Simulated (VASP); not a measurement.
# HfB2 (P1) in VASP: a series of runs, part 2 of 2

VASP 6.6.1. The steps go on from the part before.

## Step 3: Single point, r2SCAN

This run uses another cell than the first one, of 9.86 Å³/atom.

Input file POSCAR:

```
HfB2
1.0
    3.1132700000      0.0117400000      0.0271500000
   -1.5464600000      2.7531700000     -0.0135300000
    0.0300800000      0.0000600000      3.4456400000
Hf B
1 2
Direct
    0.0136900000      0.0382300000      0.0214300000
    0.3287500000      0.6857600000      0.4970000000
    0.6644900000      0.3069900000      0.4705400000
```

Input file INCAR.step1:

```
SYSTEM = HfB2
  PREC = Accurate
  ENCUT = 520
  ISMEAR = -1
  SIGMA = 0.1
  LREAL = .False.
  LASPH = .True.
  NELM = 80
  NBANDS = 15
  GGA = PE
  ALGO = Normal
  EDIFF = 1E-4
  LWAVE = .True.
  LCHARG = .False.
```

Input file INCAR.step2:

```
SYSTEM = HfB2
  PREC = Accurate
  ENCUT = 520
  EDIFF = 1E-6
  ISMEAR = -1
  SIGMA = 0.1
  LREAL = .False.
  LASPH = .True.
  NELM = 80
  ALGO = Normal
  ISIF = 2
  LWAVE = .False.
  LCHARG = .True.
  METAGGA = R2SCAN
  LMIXTAU = .True.
  LELF = .True.
  LVHAR = .True.
  NBANDS = 15
  ISTART = 1
```

Input file KPOINTS:

```
Automatic mesh
0
Gamma
  7 7 6
  0 0 0
```

Potentials or basis: VASP PAW PBE potentials, release 64 (Hf_pv, B).

Command:

```console
$ cat potpaw_PBE.64/Hf_pv/POTCAR potpaw_PBE.64/B/POTCAR > POTCAR
$ cp INCAR.step1 INCAR
$ mpirun -np 1 vasp_std > vasp.out
$ cp INCAR.step2 INCAR
$ mpirun -np 1 vasp_std > vasp.out
```

Run time: 3.4 min. Hardware: 1 thread of AMD EPYC 7R13 (Zen 3), shared host; peak memory 0.17 GiB.

The run converged. Its results:

```
Free energy            : -62.6600 eV
Pressure               : 4.9 GPa
Largest force          : 3.181 eV/Å
Band gap on the k mesh : zero (bands 8 and 9 overlap by 0.57 eV)
```

Forces on the atoms (eV/Å):
```
Hf   0.492 -1.562 -2.253
B    0.629 -0.879  0.550
B   -1.121  2.441  1.703
```

Stress tensor (GPa, compression positive):
```
11.26 -4.34 -6.45
-4.34 -4.60  3.90
-6.45  3.90  7.91
```

Levels at points of the mesh, in eV from the Fermi level:
```tsv
k point	band 6	band 7	band 8	band 9	band 10	band 11
(0.00, 0.00, 0.00)	-3.60	-2.32	-1.90	3.31	3.84	4.36
(0.00, 0.00, 0.50)	-2.39	-0.80	0.17	0.76	1.41	1.81
```

Caveat: the stress differs along the axes, from -5 to 11 GPa; the PAW data sets were made with another functional, which shifts forces and pressure a little; spin-orbit coupling is left out, which moves the levels of the heavy elements.

## Step 4: Single point, r2SCAN

This run uses another cell than the first one, of 9.86 Å³/atom.

POSCAR: that of step 3 with these lines changed.

```diff
@@ -9,3 +9,3 @@
     0.0136900000      0.0382300000      0.0214300000
-    0.3287500000      0.6857600000      0.4970000000
+    0.3287387940      0.6857600225      0.4981609758
     0.6644900000      0.3069900000      0.4705400000
```

Input file INCAR.step1:

```
PREC = Accurate
ENCUT = 520
ISMEAR = -1
SIGMA = 0.1
LREAL = F
LASPH = T
NELM = 80
NBANDS = 15
GGA = PE
ALGO = Normal
EDIFF = 1E-4
LWAVE = T
LCHARG = F
```

Input file INCAR.step2:

```
PREC = Accurate
ENCUT = 520
EDIFF = 1E-6
ISMEAR = -1
SIGMA = 0.1
LREAL = F
LASPH = T
NELM = 80
ALGO = Normal
ISIF = 2
LWAVE = F
LCHARG = T
METAGGA = R2SCAN
LMIXTAU = T
LELF = T
LVHAR = T
NBANDS = 15
ISTART = 1
```

Input file KPOINTS:

```
Automatic mesh
0
Gamma
  7 7 6
```

Command:

```console
$ cat potpaw_PBE.64/Hf_pv/POTCAR potpaw_PBE.64/B/POTCAR > POTCAR
$ cp INCAR.step1 INCAR
$ mpirun -np 1 vasp_std > vasp.out
$ cp INCAR.step2 INCAR
$ mpirun -np 1 vasp_std > vasp.out
```

Wall time 3.4 min (1 thread of AMD EPYC 7R13 (Zen 3), shared host); peak memory 0.17 GiB.

Results (log left out):

| Property | Result |
| --- | --- |
| Free energy | -62.6621 eV |
| Pressure | 4.8 GPa |
| Largest force | 3.183 eV/Å |
| Band gap on the k mesh | zero (bands 8 and 9 overlap by 0.57 eV) |

Forces on the atoms (eV/Å):
```
Hf   0.491 -1.562 -2.220
B    0.630 -0.879  0.512
B   -1.121  2.441  1.708
```

Stress tensor (GPa, compression positive):
```
11.23 -4.35 -6.46
-4.35 -4.64  3.86
-6.46  3.86  7.85
```

Levels at points of the mesh, in eV from the Fermi level:
```
           k point  band 6  band 7  band 8  band 9  band 10  band 11
(0.00, 0.00, 0.00)   -3.60   -2.32   -1.92    3.31     3.84     4.36
(0.00, 0.00, 0.50)   -2.38   -0.80    0.17    0.75     1.41     1.80
```

Caveat: the stress differs along the axes, from -5 to 11 GPa; the PAW data sets were made with another functional, which shifts forces and pressure a little; spin-orbit coupling is left out, which moves the levels of the heavy elements.

## Step 5: Single point, r2SCAN

This run uses another cell than the first one, of 9.86 Å³/atom.

POSCAR: that of step 4 with these lines changed.

```diff
@@ -9,3 +9,3 @@
     0.0136900000      0.0382300000      0.0214300000
-    0.3287387940      0.6857600225      0.4981609758
+    0.3287612060      0.6857599775      0.4958390242
     0.6644900000      0.3069900000      0.4705400000
```

Input file INCAR.step1:

```
ALGO = Normal
EDIFF = 1E-4
ENCUT = 520
GGA = PE
ISMEAR = -1
LASPH = True
LCHARG = False
LREAL = False
LWAVE = True
NBANDS = 15
NELM = 80
PREC = Accurate
SIGMA = 0.1
```

Input file INCAR.step2:

```
ALGO = Normal
EDIFF = 1E-7
ENCUT = 520
ISIF = 2
ISMEAR = -1
ISTART = 1
LASPH = True
LCHARG = False
LMIXTAU = True
LREAL = False
LWAVE = False
METAGGA = R2SCAN
NBANDS = 15
NELM = 80
PREC = Accurate
SIGMA = 0.1
```

Input file KPOINTS:

```
k-points
0
Gamma
  7 7 6
```

Command:

```console
$ cat potpaw_PBE.64/Hf_pv/POTCAR potpaw_PBE.64/B/POTCAR > POTCAR
$ cp INCAR.step1 INCAR
$ mpirun -np 1 vasp_std > vasp.out
$ cp INCAR.step2 INCAR
$ mpirun -np 1 vasp_std > vasp.out
```

Wall time 3.9 min (1 thread of AMD EPYC 7R13 (Zen 3), shared host); peak memory 0.17 GiB.

The run converged. Its results:

| Property | Result |
| --- | --- |
| Free energy | -62.6578 eV |
| Pressure | 4.9 GPa |
| Largest force | 3.179 eV/Å |
| Band gap on the k mesh | zero (bands 8 and 9 overlap by 0.56 eV) |

Forces in eV/Å, atoms in the order of the input:
```
Hf   0.494 -1.562 -2.286
B    0.628 -0.879  0.587
B   -1.122  2.441  1.698
```

Stress tensor (GPa, compression positive):
```
11.33 -4.34 -6.44
-4.34 -4.53  3.94
-6.44  3.94  7.99
```

Levels at points of the mesh, in eV from the Fermi level:
```
           k point  band 5  band 6  band 7  band 8  band 9  band 10  band 11  band 12
(0.00, 0.00, 0.00)   -3.80   -3.61   -2.32   -1.89    3.30     3.84     4.36     5.05
(0.00, 0.00, 0.50)   -8.65   -2.39   -0.80    0.16    0.77     1.41     1.82     2.92
```

Caveat: the stress differs along the axes, from -5 to 11 GPa; the PAW data sets were made with another functional, which shifts forces and pressure a little; spin-orbit coupling is left out, which moves the levels of the heavy elements.

## Step 6: Single point, r2SCAN

This run uses another cell than the first one, of 9.86 Å³/atom.

POSCAR: that of step 5 with these lines changed.

```diff
@@ -9,3 +9,3 @@
     0.0136900000      0.0382300000      0.0214300000
-    0.3287612060      0.6857599775      0.4958390242
+    0.3287051759      0.6857600899      0.5016439031
     0.6644900000      0.3069900000      0.4705400000
```

Input file INCAR.step1:

```
PREC = Accurate
ENCUT = 520
ISMEAR = -1
SIGMA = 0.1
LREAL = F
LASPH = T
NELM = 100
NBANDS = 15
GGA = PE
ALGO = Normal
EDIFF = 1E-4
LWAVE = T
LCHARG = F
```

Input file INCAR.step2:

```
PREC = Accurate
ENCUT = 520
EDIFF = 1E-7
ISMEAR = -1
SIGMA = 0.1
LREAL = F
LASPH = T
NELM = 100
ALGO = Normal
ISIF = 2
LWAVE = F
LCHARG = F
METAGGA = R2SCAN
LMIXTAU = T
NBANDS = 15
ISTART = 1
```

Input file KPOINTS:

```
Automatic mesh
0
Gamma
  7 7 6
```

Potentials or basis: VASP PAW PBE potentials, release 64 (Hf_pv, B).

Command:

```console
$ cat potpaw_PBE.64/Hf_pv/POTCAR potpaw_PBE.64/B/POTCAR > POTCAR
$ cp INCAR.step1 INCAR
$ mpirun -np 1 vasp_std > vasp.out
$ cp INCAR.step2 INCAR
$ mpirun -np 1 vasp_std > vasp.out
```

Run time: 3.8 min. Hardware: 1 thread of AMD EPYC 7R13 (Zen 3), shared host; peak memory 0.17 GiB.

Results (log left out):

- Free energy: -62.6676 eV
- Pressure: 4.7 GPa
- Largest force: 3.189 eV/Å
- Band gap on the k mesh: zero (bands 8 and 9 overlap by 0.59 eV)

Forces in eV/Å, atoms in the order of the input:
```
Hf   0.486 -1.561 -2.121
B    0.634 -0.878  0.398
B   -1.119  2.439  1.723
```

Stress tensor (GPa, compression positive):
```
11.16 -4.36 -6.48
-4.36 -4.71  3.76
-6.48  3.76  7.73
```

Levels at points of the mesh, in eV from the Fermi level:
```tsv
k point	band 5	band 6	band 7	band 8	band 9	band 10	band 11	band 12
(0.00, 0.00, 0.00)	-3.79	-3.57	-2.32	-1.96	3.34	3.85	4.36	5.00
(0.00, 0.00, 0.50)	-8.66	-2.36	-0.79	0.19	0.73	1.41	1.77	2.91
```

Caveat: the stress differs along the axes, from -5 to 11 GPa; the PAW data sets were made with another functional, which shifts forces and pressure a little; spin-orbit coupling is left out, which moves the levels of the heavy elements.

## Step 7: Overview

| cell | gap on the mesh (eV) | pressure (GPa) | largest force (eV/Å) |
| --- | --- | --- | --- |
| a = 3.108, b = 3.153, c = 3.440 Å, angles 90.5, 89.0, 119.1°, 3 atoms, atomic positions A | none | 6.2 | 3.22 |
| a = 3.113, b = 3.158, c = 3.446 Å, angles 90.5, 89.0, 119.1°, 3 atoms, atomic positions A | none | 4.9 | 3.18 |
| a = 3.113, b = 3.158, c = 3.446 Å, angles 90.5, 89.0, 119.1°, 3 atoms, atomic positions B | none | 4.8 | 3.18 |
| a = 3.113, b = 3.158, c = 3.446 Å, angles 90.5, 89.0, 119.1°, 3 atoms, atomic positions C | none | 4.9 | 3.18 |
| a = 3.113, b = 3.158, c = 3.446 Å, angles 90.5, 89.0, 119.1°, 3 atoms, atomic positions D | none | 4.7 | 3.19 |

Alike in all rows: task single point; level r2SCAN; potentials or basis VASP PAW PBE potentials, release 64 (Hf_pv, B); no spin polarisation; k mesh 7 × 7 × 6; cutoff (eV) 520; smearing fermi-dirac 0.1 eV.

Caveats: the PAW data sets were made with another functional, which shifts forces and pressure a little; spin-orbit coupling is left out, which moves the levels of the heavy elements; the stress differs along the axes, from -5 to 11 GPa (at least some runs); the stress differs along the axes, from -3 to 13 GPa (at least some runs).

Absolute energies hang on the potentials; compare differences alone.
